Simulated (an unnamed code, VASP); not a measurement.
**In in VASP and in the unnamed code**

File INCAR:

```
PREC = Accurate
ENCUT = 600
EDIFF = 1E-6
ISMEAR = -1
SIGMA = 0.05
LREAL = False
LASPH = True
NELM = 100
ALGO = Normal
ISIF = 3
LWAVE = False
LCHARG = False
GGA = PE
IBRION = 2
NSW = 60
EDIFFG = -0.005
```

Contents of KPOINTS:

```
Automatic mesh
0
Gamma
  15 15 15
```

POSCAR

```
In
1.0
   -1.9018218905      1.9018218905      1.9018218905
    1.9018218905     -1.9018218905      1.9018218905
    1.9018218905      1.9018218905     -1.9018218905
In
1
Direct
    0.0000000000      0.0000000000      0.0000000000
```

Input for the unnamed code:

```yaml
crystal:
  lattice:
    - [-1.9018218905, 1.9018218905, 1.9018218905]
    - [1.9018218905, -1.9018218905, 1.9018218905]
    - [1.9018218905, 1.9018218905, -1.9018218905]
  atoms:
    - { symbol: In, position: [0.0, 0.0, 0.0] }
kpoints:
  mp_grid: { grid: [15, 15, 15] }
scf:
  occupations: { method: fermi_dirac, width: 0.05 }
hamiltonian:
  xc: pbe
  pseudopotentials: { kind: paw }
output:
  forces: true
  stress: true
relax:
  f_tol: 0.005
  max_steps: 40
  cell: {}
```

Alike in both runs: task relaxation of cell and atoms; functional PBE; k mesh 15 × 15 × 15; occupations fermi-dirac, width 0.05 eV; no spin polarisation.

|  | VASP | unnamed code |
| --- | --- | --- |
| version | VASP 6.6.1 | unnamed code |
| potentials or method | VASP PAW PBE potentials, release 64 (In_d) | PAW with the unnamed code's default frozen-core files, scalar-relativistic |
| plane-wave cutoff (eV) | 600 | 420 |
| valence electrons in the cell | 13 | 13 |

```tsv
	VASP	unnamed code	unnamed code less VASP
relaxed volume (Å³/atom)	27.77	27.75	-0.015
relaxed length of the cell vector where the two differ most in proportion (Å)	3.304	3.304	-0.0006
```

Run times:

- unnamed code: 7.7 s of wall time on 1 thread of an Arm Neoverse V1, started by `dft run input.yaml --threads 1 --pin off --max-ram 3072MiB --backend cpu --events-out ev --progress --plain --runs-dir out`.

Each time is that of a single run on a host shared with other jobs, which can slow it. The unnamed code's time covers its whole relaxation, of 4 steps. The unnamed code was a development build. These times show the scale of the cost.
